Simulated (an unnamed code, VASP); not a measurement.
**Al3Tl2In2Ga5N12: VASP beside the unnamed code**

```
N Al Ga In Tl
1.0
    -4.71805   -4.69497    0.00839
    -0.00296    4.68948    4.69765
    -4.72907    4.71442   -4.71956
N Al Ga In Tl
12 3 5 2 2
Direct
  0.32696 0.15533 0.92490
  0.83472 0.16723 0.95899
  0.63532 0.31722 0.58177
  0.19384 0.34607 0.59805
  0.50567 0.51747 0.23008
  0.01508 0.52248 0.23719
  0.33076 0.67419 0.91396
  0.84345 0.67259 0.94371
  0.63536 0.81985 0.55755
  0.19693 0.84987 0.57179
  0.48608 0.97857 0.23210
  0.99295 0.98177 0.24576
  0.49512 0.99505 0.00118
  0.00141 0.99773 0.01201
  0.00724 0.50741 0.00557
  0.33075 0.16194 0.67672
  0.49790 0.50205 0.99379
  0.33498 0.67153 0.66678
  0.66135 0.83109 0.31781
  0.17179 0.83546 0.32794
  0.66438 0.32992 0.32128
  0.16940 0.33343 0.33546
  0.83069 0.16175 0.68315
  0.83876 0.67480 0.66921
```

Alike in both runs: functional PBE; k mesh 3 × 3 × 2; occupations gaussian, width 0.1 eV; no spin polarisation.

The unnamed code relaxed the structure, and its values are those at the end. VASP's run is a single point on that final structure, the one shown.

|  | VASP | unnamed code |
| --- | --- | --- |
| version | VASP 6.6.1 | unnamed code |
| potentials or method | VASP PAW PBE potentials, release 64 (N, Al, Ga_d, In_d, Tl_d) | scalar-relativistic, plane waves, PAW |
| plane-wave cutoff (eV) | 520 | 420 |
| valence electrons in the cell | 186 | 186 |

|  | VASP | unnamed code | unnamed code less VASP |
| --- | --- | --- | --- |
| gap on the k mesh at the Fermi level (eV) | 0.31 | 0.31 | +0.006 |
| least direct gap on the mesh (eV) | 0.31 | 0.31 | +0.006 |
| pressure (GPa) | 0.0 | 0.0 | -0.04 |
| rms of the force components (eV/Å) | 0.013 | 0.008 | -0.0054 |

The functional is the same, so the differences come from potentials, cutoffs and numerics.

Spin-orbit coupling is off throughout.

Time and hardware:

|  | VASP | unnamed code |
| --- | --- | --- |
| wall time | not given | 46 s |
| run on | 1 core | 4 threads |
| processor | Intel Xeon Platinum 8559C (Emerald Rapids) | Arm Neoverse V1 |
| launch command | `mpirun -np 1 vasp_std > vasp.out` | `dft run input.yaml --threads 4 --pin off --max-ram 9216MiB --backend cpu --events-out ev --progress --plain --runs-dir out` |

Each run was timed once on a host shared with other jobs, which can slow it. The unnamed code's time covers its whole relaxation, of 3 steps. The unnamed code was a development build.
